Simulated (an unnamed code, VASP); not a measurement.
B in VASP and in the unnamed code

```xyz
4
Lattice="2.2035 0.0000 0.0000 -1.1017 1.9083 0.0000 0.0000 0.0000 7.1067" Properties=species:S:1:pos:R:3 pbc="T T T"
B     0.0000    0.0000    0.0000
B     0.0000    0.0000    3.5534
B     0.0000    1.2722    5.3300
B     1.1017    0.6361    1.7767
```

Alike in both runs: task relaxation of cell and atoms; functional PBE; k mesh 9 × 9 × 4; occupations gaussian, width 0.1 eV; no spin polarisation.

|  | VASP | unnamed code |
| --- | --- | --- |
| version | VASP 6.6.1 | unnamed code |
| potentials or method | VASP PAW PBE potentials, release 64 (B) | scalar-relativistic, plane waves, PAW |
| plane-wave cutoff (eV) | 600 | 420 |
| valence electrons in the cell | 12 | 12 |

```tsv
	VASP	unnamed code	unnamed code less VASP
gap on the k mesh at the Fermi level, each at its own relaxed structure (eV)	none	none	-
relaxed volume (Å³/atom)	6.46	6.01	-0.446
relaxed length of the cell vector where the two differ most in proportion (Å)	5.450	6.209	+0.7592
```

A gap of «none» marks a metal or a gap that the smearing closes. One of these differences is far larger than is usual between the two programs; its cause wasn't traced.

The k mesh is coarse, so the values compare programs but aren't converged.
